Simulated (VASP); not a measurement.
# SnSe (I4mm) in VASP: a series of runs, part 2 of 2

VASP 6.6.1. The steps go on from the part before.

## 4. Single point, PBE

This run uses another cell than the first one, of 28.01 Å³/atom.

INCAR

```
PREC = Accurate ; ENCUT = 520
EDIFF = 1E-7 ; ISMEAR = 0
SIGMA = 0.02 ; LREAL = F
LASPH = T ; NELM = 100
ALGO = Normal ; ISIF = 2
LWAVE = F ; LCHARG = F
GGA = PE ; NBANDS = 17
```

KPOINTS

```
regular mesh
0
Gamma
  12 12 12
```

POSCAR

```
SnSe
1.0
   -2.1441760442      2.1441760442      3.0458386458
    2.1441760442     -2.1441760442      3.0458386458
    2.1441760442      2.1441760442     -3.0458386458
Sn Se
1 1
Direct
    0.2617670146      0.2617670146      0.0000000000
    0.7382329854      0.7382329854      0.0000000000
```

Potentials or basis: VASP PAW PBE potentials, release 64 (Sn_d, Se).

Started as:

```console
$ cat potpaw_PBE.64/Sn_d/POTCAR potpaw_PBE.64/Se/POTCAR > POTCAR
$ mpirun -np 1 vasp_std > vasp.out
```

OUTCAR:

```text
PREC = Accurate
   ENCUT = 520
   EDIFF = 1E-7
   ISMEAR = 0
   LREAL = F
   LASPH = T
   NELM = 100
   ISIF = 2
   GGA = PE

 ion  position               nearest neighbor table
   1  0.262  0.262  0.000-   2 2.90   2 3.04   2 3.04   2 3.04   2 3.04   2 3.19
   2  0.738  0.738  0.000-   1 2.90   1 3.04   1 3.04   1 3.04   1 3.04   1 3.19

  LATTYP: Found a body centered tetragonal cell.
 ALAT       =     4.2883520884
 C/A-ratio  =     1.4205170578

  Lattice vectors:

 A1 = (  -2.1441760442,   2.1441760442,   3.0458386458)
 A2 = (   2.1441760442,  -2.1441760442,   3.0458386458)
 A3 = (   2.1441760442,   2.1441760442,  -3.0458386458)

Analysis of symmetry for initial positions (statically):
=====================================================================
 Subroutine PRICEL returns:
 Original cell was already a primitive cell.

 Routine SETGRP: Setting up the symmetry group for a
 body centered tetragonal supercell.

 Subroutine GETGRP returns: Found  8 space group operations
 (whereof  8 operations were pure point group operations)
 out of a pool of 16 trial point group operations.

The static configuration has the point symmetry C_4v.

Analysis of symmetry for dynamics (positions and initial velocities):
=====================================================================
 Subroutine PRICEL returns:
 Original cell was already a primitive cell.

 Routine SETGRP: Setting up the symmetry group for a
 body centered tetragonal supercell.

 Subroutine GETGRP returns: Found  8 space group operations
 (whereof  8 operations were pure point group operations)
 out of a pool of 16 trial point group operations.

The dynamic configuration has the point symmetry C_4v.

 Subroutine INISYM returns: Found  8 space group operations
 (whereof  8 operations are pure point group operations),
[... 110 lines left out ...]
   EFERMI =   0.00;   METHOD = LEGACY
   ISMEAR =     0;   SIGMA  =   0.02  broadening in eV -4-tet -1-fermi 0-gaus
   EFERMI_NEDOS =   21; number of points for ismear=-14 and -15
   IALGO  =     38    algorithm
   IMIX   =      4    mixing-type and parameters
     AMIX     =   0.40;   BMIX     =  1.00
     AMIX_MAG =   1.60;   BMIX_MAG =  1.00
  volume/ion in A,a.u.               =      28.01       189.00
  Fermi-wavevector in a.u.,A,eV,Ry     =   1.161419  2.194764 18.352817  1.348894
  Thomas-Fermi vector in A             =   2.297991
   LORBIT       =      0    0 simple, 1 ext, 2 COOP (PROOUT), +10 PAW based schemes
   GGA     = PE    functional components
   LHFCALC =     F    Hartree Fock is set to
   AEXX    =    0.0000 exact exchange contribution
   IVDW    =     0    specifies the selected vdW correction
   LEPSILON=     F    determine dielectric tensor
   LRPA    =     F    only Hartree local field effects (RPA)
 non-spin polarized calculation
 Gauss-broadening in eV      SIGMA  =   0.02
  energy-cutoff  :      520.00
  volume of cell :       56.01
 maximum number of plane-waves:      1524
   NGX = 15   NGY = 15   NGZ = 15

 number of electron      20.0000001 magnetization

 Free energy of the ion-electron system (eV)
  ---------------------------------------------------
  ext. energy  EPLUGINS =         0.00000000
  ---------------------------------------------------
  free energy    TOTEN  =        -8.21595809 eV

  energy without entropy =       -8.21595809  energy(sigma->0) =       -8.21595809

 E-fermi :   5.4001     XC(G=0):  -9.4711

 val. band max:        5.2601908077   @ k =   0.5000   0.0000  -0.0000
 cond. band min:       5.7212771938   @ k =  -0.0833   0.4167   0.0833
 fundamental gap:      0.4610863861
 Fermi energy:         5.4001393322

 k-point     1 :       0.0000    0.0000    0.0000
  band No.  band energies     occupation
      1     -16.3001      2.00000
      2     -16.2968      2.00000
      3     -16.2968      2.00000
      4     -16.2964      2.00000
      5     -16.2947      2.00000
      6      -8.4096      2.00000
[... 457 lines left out ...]
      4     -16.2897      2.00000
      5     -16.2858      2.00000
      6      -7.6193      2.00000
[... 9 lines left out ...]
     16      15.2993      0.00000
     17      16.1842      0.00000

 [... further k-points ...]

------------------------ aborting loop because EDIFF is reached ----------------------------------------

  FORCE on cell =-STRESS in cart. coord.  units (eV):
  Direction    XX          YY          ZZ          XY          YZ          ZX
  --------------------------------------------------------------------------------------
  -------------------------------------------------------------------------------------
  Total       -0.0020640     -0.0020640      0.0115484      0.0000000      0.0000000      0.0000000
  in kB       -0.0590387     -0.0590387      0.3303272      0.0000000      0.0000000      0.0000000
  external PRESSURE =       0.0707499 kB  Pullay stress =       0.0000000 kB

 VOLUME and BASIS-vectors are now :
 -----------------------------------------------------------------------------
  energy-cutoff  :      520.00
  volume of cell :       56.01
      direct lattice vectors                 reciprocal lattice vectors
    -2.144176044  2.144176044  3.045838646     0.000000000  0.233189808  0.164158400
     2.144176044 -2.144176044  3.045838646     0.233189808  0.000000000  0.164158400
     2.144176044  2.144176044 -3.045838646     0.233189808  0.233189808  0.000000000

 POSITION                                       TOTAL-FORCE (eV/Angst)
 -----------------------------------------------------------------------------------
      0.00000      0.00000      1.59460         0.000000      0.000000     -0.004659
      0.00000      0.00000      4.49708        -0.000000     -0.000000      0.004659
 -----------------------------------------------------------------------------------
    total drift:                                0.000000      0.000000     -0.000510

  FREE ENERGIE OF THE ION-ELECTRON SYSTEM (eV)
  ---------------------------------------------------
  free  energy   TOTEN  =        -8.2159580947 eV

  energy  without entropy=       -8.2159580947  energy(sigma->0) =       -8.21595809
```

stdout:

```text
POSCAR found type information on POSCAR SnSe
 POSCAR found :  2 types and       2 ions
 scaLAPACK will be used
 LDA part: xc-table for (Slater+PW92), standard interpolation
 POSCAR, INCAR and KPOINTS ok, starting setup
 FFT: planning ... GRIDC
 FFT: planning ... GRID_SOFT
 FFT: planning ... GRID
 WAVECAR not read
 entering main loop
```

It took 2.7 min on 1 thread of Intel Xeon 8259CL, shared host; peak memory 0.29 GiB.

What came out:

```yaml
Free_energy: -8.2160 eV
Pressure: 0.0 GPa
Largest_force: 0.005 eV/Å
Band_gap_on_the_k_mesh: 0.46 eV (least direct gap 0.49 eV)
```

Forces in eV/Å, atoms in the order of the input:
```
Sn   0.000  0.000 -0.005
Se   0.000  0.000  0.005
```

Caveat: semilocal functionals underestimate gaps, and a narrow one can read as zero; spin-orbit coupling is left out, which moves the levels of the heavy elements. A k mesh can miss the band edges.

## 5. Single point, PBE

This run uses another cell than the first one, of 28.02 Å³/atom.

INCAR

```
SYSTEM = SnSe
  PREC = Accurate
  ENCUT = 520
  EDIFF = 1E-6
  ISMEAR = 0
  SIGMA = 0.01
  LREAL = .False.
  LASPH = .True.
  NELM = 60
  ALGO = Normal
  ISIF = 2
  LWAVE = .False.
  LCHARG = .True.
  GGA = PE
  LELF = .True.
  LVHAR = .True.
  NBANDS = 17
```

KPOINTS

```
Automatic mesh
0
Gamma
  12 12 12
  0 0 0
```

POSCAR

```
SnSe
1.0
   -2.1442729478      2.1442729478      3.0468459982
    2.1442729478     -2.1442729478      3.0468459982
    2.1442729478      2.1442729478     -3.0468459982
Sn Se
1 1
Direct
    0.2617897880      0.2617897880      0.0000000000
    0.7382102120      0.7382102120      0.0000000000
```

Started as:

```console
$ cat potpaw_PBE.64/Sn_d/POTCAR potpaw_PBE.64/Se/POTCAR > POTCAR
$ mpirun -np 1 vasp_std > vasp.out
```

It took 2.4 min on 1 thread of Intel Xeon 8259CL, shared host; peak memory 0.29 GiB.

It converged, with:

| Quantity | Value |
| --- | --- |
| Free energy | -8.2160 eV |
| Pressure | 0.0 GPa |
| Largest force | 0.004 eV/Å |
| Band gap on the k mesh | 0.46 eV (least direct gap 0.49 eV) |

Forces on the atoms (eV/Å):
```
Sn   0.000  0.000 -0.004
Se   0.000  0.000  0.004
```

Levels at points of the mesh, in eV from the valence-band top:
```
           k point  band 8  band 9  band 10  band 11  band 12  band 13
(0.00, 0.00, 0.00)   -2.09   -2.07    -2.07     4.14     4.14     4.23
(0.50, 0.00, 0.00)   -1.92   -1.84     0.00     0.59     1.33     1.41
(0.50, 0.50, 0.00)   -5.25   -3.48    -3.44     2.99     5.24     5.44
(0.50, 0.50, 0.50)   -4.98   -3.47    -3.47     3.17     5.26     5.26
```

Caveat: semilocal functionals underestimate gaps, and a narrow one can read as zero; spin-orbit coupling is left out, which moves the levels of the heavy elements. A k mesh can miss the band edges.

## 6. The runs side by side

| task | cell | k mesh | cutoff (eV) | smearing | gap on the mesh (eV) | pressure (GPa) | largest force (eV/Å) |
| --- | --- | --- | --- | --- | --- | --- | --- |
| single point | a = 4.059 Å, angles 126.7, 126.7, 78.8°, 2 atoms, atomic positions A | 6 × 6 × 6 | 520 | gaussian 0.1 eV | none | 35.9 | 0.49 |
| relaxation of cell and atoms | relaxed from a = 4.059 Å, angles 126.7, 126.7, 78.8°, 2 atoms, atomic positions A | 6 × 6 × 6 | 600 | gaussian 0.1 eV | 0.58 | -0.1 | 0.01 |
| single point | a = 4.298 Å, angles 120.1, 120.1, 89.7°, 2 atoms, atomic positions B | 12 × 12 × 12 | 520 | gaussian 0.02 eV | 0.46 | 0.0 | - |
| single point | a = 4.299 Å, angles 120.2, 120.2, 89.7°, 2 atoms, atomic positions B | 12 × 12 × 12 | 520 | gaussian 0.01 eV | 0.46 | 0.0 | - |

Alike in all rows: level PBE; potentials or basis VASP PAW PBE potentials, release 64 (Sn_d, Se); no spin polarisation.

Caveats: semilocal functionals underestimate gaps, and a narrow one can read as zero; spin-orbit coupling is left out, which moves the levels of the heavy elements; the stress differs along the axes, from 19 to 44 GPa (at least some runs); the volume moved by over 15 % at a fixed basis, so the end points are rough (at least some runs).

Total energies depend on the potentials used, so only differences within one code and one set of settings carry meaning.

The gap in the log of VASP goes by the Fermi energy; the results here count the filled bands.